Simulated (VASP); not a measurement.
**MgO: single point with PBE**

MgO:

```xyz
2
Lattice="0.0000 2.0444 2.0444 2.0444 0.0000 2.0444 2.0444 2.0444 0.0000" Properties=species:S:1:pos:R:3 pbc="T T T"
Mg    0.0000    0.0000    0.0000
O     2.0444    2.0444    2.0444
```

- Program: VASP 6.6.1
- Task: single point
- Functional: PBE
- Potentials or basis: VASP PAW PBE potentials, release 64 (Mg, O)
- Cutoff: 600 eV
- k mesh: 10 × 10 × 10
- Occupations: gaussian, width 0.02 eV
- Spin: no spin polarisation
- Dipole correction: no
- Further INCAR settings: ALGO = Normal; EDIFF = 1e-06; NBANDS = 11

```yaml
Pressure: 21.6 GPa
Band_gap_on_the_k_mesh: 5.65 eV
```

Levels at points of the mesh, in eV from the valence-band top:
| k point | band 1 | band 2 | band 3 | band 4 | band 5 | band 6 | band 7 | band 8 |
| --- | --- | --- | --- | --- | --- | --- | --- | --- |
| (0.00, 0.00, 0.00) | -17.75 | 0.00 | 0.00 | 0.00 | 5.65 | 16.30 | 16.30 | 16.30 |
| (0.50, 0.00, 0.00) | -16.22 | -5.02 | -0.76 | -0.76 | 8.48 | 13.64 | 17.25 | 17.25 |
| (0.50, 0.50, 0.00) | -15.93 | -4.46 | -1.48 | -1.48 | 9.21 | 10.98 | 14.08 | 20.38 |

Run time: 7 s on 1 thread of Intel Xeon 8481C (shared host), peak memory 0.14 GiB.

Caveat: the cell stands under pressure. A hybrid or GW would open this gap; PBE tends to underestimate it.
